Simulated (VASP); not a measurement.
# Zn7S8 (a cell with a defect) in VASP: a series of runs

The runs below take Zn7S8 (a cell with a defect) through relaxation of the atoms, with PBE.

Program: VASP 6.6.1. These are calculated values, not measurements. Logs are shortened: lines on timing, memory, paths and dates and some standing lists are left out, and cuts for length are marked.

**1. The cell of the first run**

The cell holds a defect, 15 atoms: a = 6.305 Å, b = 7.688 Å, c = 7.688 Å, α = 120.00°, β = 90.00°, γ = 90.00°.

**2. Relaxation of the atoms, PBE, collinear spin (atoms taken out)**

INCAR

```
PREC = Accurate
ENCUT = 520
EDIFF = 1E-7
ISMEAR = 0
SIGMA = 0.01
LREAL = Auto
LASPH = True
NELM = 150
ALGO = Normal
ISIF = 2
LWAVE = False
LCHARG = False
ISPIN = 2
MAGMOM = 0 0 0 0 0 0 0 0.5 0 0 0 0.5 0.5 0 0.5
LORBIT = 11
GGA = PE
IBRION = 2
NSW = 65
EDIFFG = -0.025
KPAR = 2
```

KPOINTS

```
regular mesh
0
Gamma
  2 2 2
```

POSCAR

```
Zn7S8
1.0
    0.0000000000      0.0000000000      6.3046430491
   -3.8440669358     -6.6581192403      0.0000000000
    7.6881338714     -0.0000000001      0.0000000000
Zn S
7 8
Direct
    0.0002666737      0.1666666667      0.3333333333
    0.0002666737      0.6666666667      0.8333333333
    0.0002666737      0.6666666667      0.3333333333
    0.5002666737      0.3333333333      0.1666666667
    0.5002666737      0.3333333333      0.6666666667
    0.5002666737      0.8333333333      0.1666666667
    0.5002666737      0.8333333333      0.6666666667
    0.3747333263      0.1666666667      0.8333333333
    0.3747333263      0.1666666667      0.3333333333
    0.3747333263      0.6666666667      0.8333333333
    0.3747333263      0.6666666667      0.3333333333
    0.8747333263      0.3333333333      0.1666666667
    0.8747333263      0.3333333333      0.6666666667
    0.8747333263      0.8333333333      0.1666666667
    0.8747333263      0.8333333333      0.6666666667
```

Potentials or basis: VASP PAW PBE potentials, release 64 (Zn, S).

Launch:

```bash
> cat potpaw_PBE.64/Zn/POTCAR potpaw_PBE.64/S/POTCAR > POTCAR
> mpirun -np 4 vasp_std > vasp.out
```

OUTCAR:

```text
PREC = Accurate
   ENCUT = 520
   EDIFF = 1E-7
   ISMEAR = 0
   LREAL = Auto
   LASPH = True
   NELM = 150
   ISIF = 2
   ISPIN = 2
   LORBIT = 11
   GGA = PE
   IBRION = 2
   NSW = 65
   EDIFFG = -0.025

 ion  position               nearest neighbor table
   1  0.000  0.167  0.333-  12 2.36  13 2.36  14 2.36   9 2.36
   2  0.000  0.667  0.833-  15 2.36  14 2.36  13 2.36  10 2.36
   3  0.000  0.667  0.333-  14 2.36  15 2.36  12 2.36  11 2.36
   4  0.500  0.333  0.167-   9 2.36   8 2.36  11 2.36  12 2.36
   5  0.500  0.333  0.667-   8 2.36   9 2.36  10 2.36  13 2.36
   6  0.500  0.833  0.167-  11 2.36  10 2.36   9 2.36  14 2.36
   7  0.500  0.833  0.667-  10 2.36  11 2.36   8 2.36  15 2.36
   8  0.375  0.167  0.833-   5 2.36   4 2.36   7 2.36
   9  0.375  0.167  0.333-   4 2.36   5 2.36   6 2.36   1 2.36
  10  0.375  0.667  0.833-   7 2.36   6 2.36   5 2.36   2 2.36
  11  0.375  0.667  0.333-   6 2.36   7 2.36   4 2.36   3 2.36
  12  0.875  0.333  0.167-   1 2.36   3 2.36   4 2.36
  13  0.875  0.333  0.667-   1 2.36   2 2.36   5 2.36
  14  0.875  0.833  0.167-   3 2.36   2 2.36   1 2.36   6 2.36
  15  0.875  0.833  0.667-   2 2.36   3 2.36   7 2.36

  LATTYP: Found a hexagonal cell.
 ALAT       =     7.6881338714
 C/A-ratio  =     0.8200485520

  Lattice vectors:

 A1 = (  -3.8440669358,  -6.6581192403,   0.0000000000)
 A2 = (   7.6881338714,  -0.0000000001,   0.0000000000)
 A3 = (   0.0000000000,   0.0000000000,   6.3046430491)

Analysis of symmetry for initial positions (statically):
=====================================================================
 Subroutine PRICEL returns:
 Original cell was already a primitive cell.

 Routine SETGRP: Setting up the symmetry group for a
 hexagonal supercell.

 Subroutine GETGRP returns: Found  6 space group operations
 (whereof  2 operations were pure point group operations)
 out of a pool of 24 trial point group operations.

The static configuration has the point symmetry C_1h.
 The point group associated with its full space group is C_3v.

Analysis of symmetry for dynamics (positions and initial velocities):
=====================================================================
 Subroutine PRICEL returns:
 Original cell was already a primitive cell.

 Routine SETGRP: Setting up the symmetry group for a
 hexagonal supercell.

 Subroutine GETGRP returns: Found  6 space group operations
 (whereof  2 operations were pure point group operations)
 out of a pool of 24 trial point group operations.

The dynamic configuration has the point symmetry C_1h.
 The point group associated with its full space group is C_3v.

Analysis of structural, dynamic, and magnetic symmetry:
=====================================================================
 Subroutine PRICEL returns:
 Original cell was already a primitive cell.

 Routine SETGRP: Setting up the symmetry group for a
 hexagonal supercell.

 Subroutine GETGRP returns: Found  6 space group operations
 (whereof  2 operations were pure point group operations)
 out of a pool of 24 trial point group operations.

The overall configuration has the point symmetry C_1h.
 The point group associated with its full space group is C_3v.

 Subroutine INISYM returns: Found  6 space group operations
 (whereof  2 operations are pure point group operations),
 and found     1 'primitive' translations

----------------------------------------------------------------------------------------

                                     Primitive cell

  volume of cell :     322.7253

  direct lattice vectors                    reciprocal lattice vectors
     0.000000000  0.000000000  6.304643049     0.000000000  0.000000000  0.158613262
    -3.844066936 -6.658119240  0.000000000    -0.000000000 -0.150192564  0.000000000
     7.688133871 -0.000000000  0.000000000     0.130070576 -0.075096282  0.000000000

  length of vectors
     6.304643049  7.688133871  7.688133871     0.158613262  0.150192564  0.150192564

  position of ions in fractional coordinates (direct lattice)
     0.000266674  0.166666667  0.333333333
     0.000266674  0.666666667  0.833333333
[... 80 lines left out ...]
   ENCUT  =  520.0 eV  38.22 Ry    6.18 a.u.  11.72 14.29 14.29*2*pi/ulx,y,z
   NELM   =    150;   NELMIN=  2; NELMDL= -5     # of ELM steps
   EDIFF  = 0.1E-06   stopping-criterion for ELM
   LREAL  =      T    real-space projection
   EDIFFG = -.3E-01   stopping-criterion for IOM
   NSW    =     65    number of steps for IOM
   IBRION =      2    ionic relax: 0-MD 1-quasi-New 2-CG
   NFREE  =      1    steps in history (QN), initial steepest desc. (CG)
   ISIF   =      2    stress and relaxation
   ISYM   =      2    0-nonsym 1-usesym 2-fastsym
   POTIM  = 0.5000    time-step for ionic-motion
   TEBEG  =    0.0;   TEEND  =   0.0 temperature during run
   PSTRESS=    0.0 pullay stress
   NELECT =     132.0000    total number of electrons
   NUPDOWN=      -1.0000    fix difference up-down
   EMIN   =  10.00;   EMAX   =-10.00  energy-range for DOS
   EFERMI =   0.00;   METHOD = LEGACY
   ISMEAR =     0;   SIGMA  =   0.01  broadening in eV -4-tet -1-fermi 0-gaus
   EFERMI_NEDOS =   21; number of points for ismear=-14 and -15
   IALGO  =     38    algorithm
   IMIX   =      4    mixing-type and parameters
     AMIX     =   0.40;   BMIX     =  1.00
     AMIX_MAG =   1.60;   BMIX_MAG =  1.00
  volume/ion in A,a.u.               =      21.52       145.19
  Fermi-wavevector in a.u.,A,eV,Ry     =   1.215221  2.296434 20.092556  1.476761
  Thomas-Fermi vector in A             =   2.350615
   LORBIT       =     11    0 simple, 1 ext, 2 COOP (PROOUT), +10 PAW based schemes
   GGA     = PE    functional components
   LHFCALC =     F    Hartree Fock is set to
   AEXX    =    0.0000 exact exchange contribution
   IVDW    =     0    specifies the selected vdW correction
   LEPSILON=     F    determine dielectric tensor
   LRPA    =     F    only Hartree local field effects (RPA)
 conjugate gradient relaxation of ions
 spin polarized calculation
 Gauss-broadening in eV      SIGMA  =   0.01
  energy-cutoff  :      520.00
  volume of cell :      322.73
 maximum number of plane-waves:      8729
 NGX is ok and might be reduce to    48

--------------------------------------- Ionic step        1  -------------------------------------------

 number of electron     132.0000094 magnetization       1.2500020

 Free energy of the ion-electron system (eV)
  ---------------------------------------------------
  ext. energy  EPLUGINS =         0.00000000
  ---------------------------------------------------
  free energy    TOTEN  =       -49.55522629 eV

  energy without entropy =      -49.55390644  energy(sigma->0) =      -49.55456636

------------------------ aborting loop because EDIFF is reached ----------------------------------------

  FORCE on cell =-STRESS in cart. coord.  units (eV):
  Direction    XX          YY          ZZ          XY          YZ          ZX
  --------------------------------------------------------------------------------------
  -------------------------------------------------------------------------------------
  Total       -2.5653681     -2.5653681     -1.5835620     -0.0000000      0.0000000     -0.0000000
  in kB      -12.7358305    -12.7358305     -7.8616309     -0.0000000      0.0000000     -0.0000000
  external PRESSURE =     -11.1110973 kB  Pullay stress =       0.0000000 kB
[... 330 lines left out ...]
--------------------------------------- Ionic step        8  -------------------------------------------

 number of electron     132.0000010 magnetization       1.2500000

 Free energy of the ion-electron system (eV)
  ---------------------------------------------------
  ext. energy  EPLUGINS =         0.00000000
  ---------------------------------------------------
  free energy    TOTEN  =       -49.59115457 eV

  energy without entropy =      -49.59019043  energy(sigma->0) =      -49.59067250

 E-fermi :   1.3103     XC(G=0):  -9.2070

 val. band max:        1.2055254261   @ k =   0.0000   0.5000   0.0000
 cond. band min:       1.3133405787   @ k =   0.0000   0.5000   0.0000
 fundamental gap:      0.1078151526
 Fermi energy:         1.3102948766

 spin component 1

 k-point     1 :       0.0000    0.0000    0.0000
  band No.  band energies     occupation
      1     -11.4458      1.00000
      2     -10.6339      1.00000
      3     -10.6339      1.00000
      4     -10.5977      1.00000
      5     -10.5233      1.00000
      6     -10.3121      1.00000
[... 313 lines left out ...]
     77       7.3486      0.00000
     78       7.6804      0.00000
 Fermi energy:         1.3102948766

 spin component 2

 k-point     1 :       0.0000    0.0000    0.0000
  band No.  band energies     occupation
      1     -11.3678      1.00000
      2     -10.5676      1.00000
      3     -10.5620      1.00000
      4     -10.5620      1.00000
      5     -10.3310      1.00000
      6     -10.0839      1.00000
[... 313 lines left out ...]
     77       7.4136      0.00000
     78       7.7165      0.00000
 [bands above 78 left out]

------------------------ aborting loop because EDIFF is reached ----------------------------------------

  FORCE on cell =-STRESS in cart. coord.  units (eV):
  Direction    XX          YY          ZZ          XY          YZ          ZX
  --------------------------------------------------------------------------------------
  -------------------------------------------------------------------------------------
  Total       -2.4714890     -2.4714890     -1.4232435     -0.0000000     -0.0000000      0.0000000
  in kB      -12.2697653    -12.2697653     -7.0657260     -0.0000000     -0.0000000      0.0000000
  external PRESSURE =     -10.5350856 kB  Pullay stress =       0.0000000 kB
[... 30 lines left out ...]
  FREE ENERGIE OF THE ION-ELECTRON SYSTEM (eV)
  ---------------------------------------------------
  free  energy   TOTEN  =       -49.5911545673 eV

  energy  without entropy=      -49.5901904277  energy(sigma->0) =      -49.59067250

 reached required accuracy - stopping structural energy minimisation

 total charge

# of ion       s       p       d       tot
------------------------------------------
    1        0.517   0.459   9.785  10.762
    2        0.517   0.459   9.785  10.762
    3        0.517   0.459   9.785  10.762
    4        0.517   0.460   9.785  10.762
    5        0.517   0.460   9.785  10.762
    6        0.510   0.453   9.793  10.756
    7        0.517   0.460   9.785  10.762
    8        1.334   2.361   0.000   3.696
    9        1.319   2.410   0.000   3.729
   10        1.319   2.410   0.000   3.729
   11        1.319   2.410   0.000   3.729
   12        1.341   2.336   0.000   3.677
   13        1.341   2.336   0.000   3.677
   14        1.318   2.413   0.000   3.730
   15        1.341   2.336   0.000   3.677
--------------------------------------------------
tot         14.244  22.224  68.503 104.972

 magnetization (x)

# of ion       s       p       d       tot
------------------------------------------
    1       -0.004   0.002   0.013   0.012
    2       -0.004   0.002   0.013   0.012
    3       -0.004   0.002   0.013   0.012
    4       -0.003  -0.000   0.011   0.008
    5       -0.003  -0.000   0.011   0.008
    6       -0.000  -0.001  -0.002  -0.003
    7       -0.003  -0.000   0.011   0.008
    8        0.004   0.104   0.000   0.108
    9       -0.000   0.004   0.000   0.004
   10       -0.000   0.004   0.000   0.004
   11       -0.000   0.004   0.000   0.004
   12        0.007   0.209   0.000   0.217
   13        0.007   0.209   0.000   0.217
   14       -0.000   0.004   0.000   0.003
   15        0.007   0.209   0.000   0.217
--------------------------------------------------
tot          0.005   0.755   0.070   0.830
```

Run time: 6 min. Hardware: 4 MPI ranks of AMD EPYC 9R45 (Zen 5), shared host; peak memory 0.4 GiB.

What came out:

* Free energy: -49.5912 eV
* Energy gained by relaxing: 2.4 meV/atom
* Ionic steps: 8
* Pressure after relaxing: -1.1 GPa
* Largest force after relaxing: 0.006 eV/Å
* Net moment: 1.25 μB per cell
* Site moments: Zn +0.01, -0.00 (each value once); S +0.11, +0.00, +0.22 (each value once) μB
* Valence electrons inside the program's atomic spheres: Zn 10.76; S 3.70, 3.73, 3.68 (each value once)

Forces on the atoms (eV/Å):
```
Zn   0.000  0.002 -0.002
Zn   0.002 -0.001 -0.002
Zn  -0.002 -0.001 -0.002
Zn  -0.003  0.002  0.001
Zn   0.003  0.002  0.001
Zn   0.000  0.000  0.006
Zn   0.000 -0.004  0.001
S    0.000  0.000 -0.003
S    0.000  0.000  0.000
S    0.000  0.000  0.000
S    0.000  0.000  0.000
S   -0.002  0.001 -0.001
S    0.002  0.001 -0.001
S    0.000  0.000  0.002
S    0.000 -0.002 -0.001
```

The path:
```
step  energy change (eV)  largest force (eV/Å)  pressure (GPa)
   1              0.0000                0.3314           -1.11
   2             -0.0208                0.2117           -1.08
   3             -0.0334                0.0859           -0.99
   4             -0.0347                0.0444           -1.00
   5             -0.0351                0.0439           -1.00
   6             -0.0354                0.0290           -1.01
   7             -0.0358                0.0286           -1.04
   8             -0.0359                0.0063           -1.05
```

Final structure:
```xyz
15
Lattice="0.0000 0.0000 6.3046 -3.8441 -6.6581 0.0000 7.6881 0.0000 0.0000" Properties=species:S:1:pos:R:3 pbc="T T T"
Zn    1.9220   -1.1302    6.2915
Zn    3.8263   -4.4285    6.2915
Zn    0.0178   -4.4285    6.2915
Zn   -0.0393   -2.1967    3.1781
Zn    3.8834   -2.1967    3.1781
Zn   -1.9220   -5.5484    3.1367
Zn    1.9220   -5.5938    3.1781
S     5.7661   -1.1097    2.3558
S     1.9220   -1.1184    2.3620
S     3.8365   -4.4344    2.3620
S     0.0076   -4.4344    2.3620
S     0.0093   -2.2248    5.5146
S     3.8347   -2.2248    5.5146
S    -1.9220   -5.5484    5.5137
S     1.9220   -5.5377    5.5146
```

Caveat: the k points lie up to 0.50 Å⁻¹ apart; the cell differs from its parent crystal (atoms taken out); a moment this small can come from the mesh or the smearing.

**3. Relaxation of the atoms, PBE, collinear spin (atoms taken out)**

INCAR

```
SYSTEM = Zn7S8
PREC = Accurate ; ENCUT = 520
EDIFF = 1E-6 ; ISMEAR = 0
SIGMA = 0.01 ; LREAL = Auto
LASPH = .TRUE. ; NELM = 150
ALGO = Normal ; ISIF = 2
LWAVE = .FALSE. ; LCHARG = .FALSE.
ISPIN = 2 ; MAGMOM = 0 0 0 0 0 0 0 0.25 0 0 0 0.25 0.25 0 0.25
LORBIT = 11 ; GGA = PE
IBRION = 2 ; NSW = 65
EDIFFG = -0.025 ; NELECT = 133.0
KPAR = 2
```

KPOINTS

```
Automatic mesh
0
G
  2 2 2
  0 0 0
```

POSCAR

```
Zn7S8
1.0
    0.0000000000      0.0000000000      6.3046430491
   -3.8440669358     -6.6581192403      0.0000000000
    7.6881338714     -0.0000000001      0.0000000000
Zn S
7 8
Direct
   -0.0008812621      0.1703484151      0.3351742075
   -0.0008812621      0.6648257925      0.8296515849
   -0.0008812621      0.6648257925      0.3351742075
    0.5059852504      0.3282250210      0.1564500420
    0.5059852504      0.3282250210      0.6717749790
    0.4976963014      0.8333333333      0.1666666667
    0.5059852504      0.8435499580      0.6717749790
    0.3636172546      0.1666666667      0.8333333333
    0.3754037273      0.1681153171      0.3340576585
    0.3754037273      0.6659423415      0.8318846829
    0.3754037273      0.6659423415      0.3340576585
    0.8740394952      0.3348866986      0.1697733971
    0.8740394952      0.3348866986      0.6651133014
    0.8747781380      0.8333333333      0.1666666667
    0.8740394952      0.8302266029      0.6651133014
```

Potentials or basis: VASP PAW PBE potentials, release 64 (Zn, S).

Launch:

```bash
> cat potpaw_PBE.64/Zn/POTCAR potpaw_PBE.64/S/POTCAR > POTCAR
> mpirun -np 4 vasp_std > vasp.out
```

Wall time 7.2 min (4 MPI ranks of AMD EPYC 9R45 (Zen 5), shared host); peak memory 0.4 GiB.

Results (log left out):

* Free energy: -48.1735 eV
* Energy gained by relaxing: 2.3 meV/atom
* Ionic steps: 11
* Largest force after relaxing: 0.024 eV/Å
* Net moment: 0.25 μB per cell
* Site moments: Zn +0.00, -0.00 (each value once); S +0.02, +0.00, +0.04, -0.00 (each value once) μB
* Valence electrons inside the program's atomic spheres: Zn 10.78, 10.77 (each value once); S 3.73, 3.74, 3.72, 3.75 (each value once)

Forces in eV/Å, atoms in the order of the input:
```
Zn   0.000  0.005  0.000
Zn   0.004 -0.002  0.000
Zn  -0.004 -0.002  0.000
Zn   0.007 -0.004 -0.002
Zn  -0.007 -0.004 -0.002
Zn   0.000  0.000  0.006
Zn   0.000  0.008 -0.002
S    0.000  0.000  0.013
S    0.000 -0.017 -0.016
S   -0.015  0.009 -0.016
S    0.015  0.009 -0.016
S    0.010 -0.006  0.012
S   -0.010 -0.006  0.012
S    0.000  0.000 -0.004
S    0.000  0.011  0.012
```

Step by step:
```
step  energy change (eV)  largest force (eV/Å)  pressure (GPa)
   1              0.0000                0.2099            2.81
   2             -0.0099                0.1557            2.78
   3             -0.0215                0.1357            2.73
   4             -0.0276                0.0821            2.61
   5             -0.0312                0.0707            2.46
   6             -0.0252                0.1210            2.19
   7             -0.0317                0.0819            2.41
   8             -0.0337                0.0545            2.36
   9             -0.0338                0.0488            2.35
  10             -0.0342                0.0325            2.39
  11             -0.0344                0.0236            2.42
```

Final structure:
```
Zn S
1.0
     0.00000    0.00000    6.30464
    -3.84407   -6.65812    0.00000
     7.68813    0.00000    0.00000
Zn S
7 8
Direct
  0.99238 0.17674 0.33837
  0.99238 0.66163 0.82326
  0.99238 0.66163 0.33837
  0.50974 0.32801 0.15603
  0.50974 0.32801 0.67199
  0.49700 0.83333 0.16667
  0.50974 0.84397 0.67199
  0.36728 0.16667 0.83333
  0.37362 0.16851 0.33426
  0.37362 0.66574 0.83149
  0.37362 0.66574 0.33426
  0.87794 0.33029 0.16059
  0.87794 0.33029 0.66971
  0.87445 0.83333 0.16667
  0.87794 0.83941 0.66971
```

Levels at points of the mesh, in eV from the Fermi level:
Spin up:
| k point | band 65 | band 66 | band 67 | band 68 | band 69 | band 70 |
| --- | --- | --- | --- | --- | --- | --- |
| (0.00, 0.00, 0.00) | 0.05 | 0.12 | 0.12 | 2.22 | 3.08 | 3.69 |
| (0.50, 0.00, 0.00) | -0.51 | -0.12 | -0.12 | 3.33 | 3.38 | 3.38 |
| (0.00, 0.50, 0.00) | -0.54 | -0.23 | -0.08 | 3.69 | 3.94 | 3.99 |
| (0.50, 0.50, 0.00) | -1.00 | -0.52 | -0.35 | 4.10 | 4.18 | 4.21 |
Spin down:
| k point | band 62 | band 63 | band 64 | band 65 | band 66 | band 67 | band 68 | band 69 | band 70 | band 71 |
| --- | --- | --- | --- | --- | --- | --- | --- | --- | --- | --- |
| (0.00, 0.00, 0.00) | -0.82 | -0.56 | -0.56 | 0.06 | 0.19 | 0.19 | 2.23 | 3.09 | 3.69 | 3.69 |
| (0.50, 0.00, 0.00) | -1.08 | -0.72 | -0.50 | -0.50 | -0.04 | -0.04 | 3.33 | 3.39 | 3.39 | 3.43 |
| (0.00, 0.50, 0.00) | -1.11 | -0.98 | -0.58 | -0.52 | -0.22 | 0.00 | 3.70 | 3.95 | 4.00 | 4.50 |
| (0.50, 0.50, 0.00) | -1.19 | -1.05 | -1.04 | -0.98 | -0.47 | -0.26 | 4.10 | 4.19 | 4.22 | 4.27 |

Caveat: the k points lie up to 0.50 Å⁻¹ apart; the cell carries a net charge on a neutralising background, which shifts energy and pressure; the cell differs from its parent crystal (atoms taken out); the cell is charged against a uniform background, so pressure and absolute levels hang on convention.

(Part 1 of 2 ends here.)
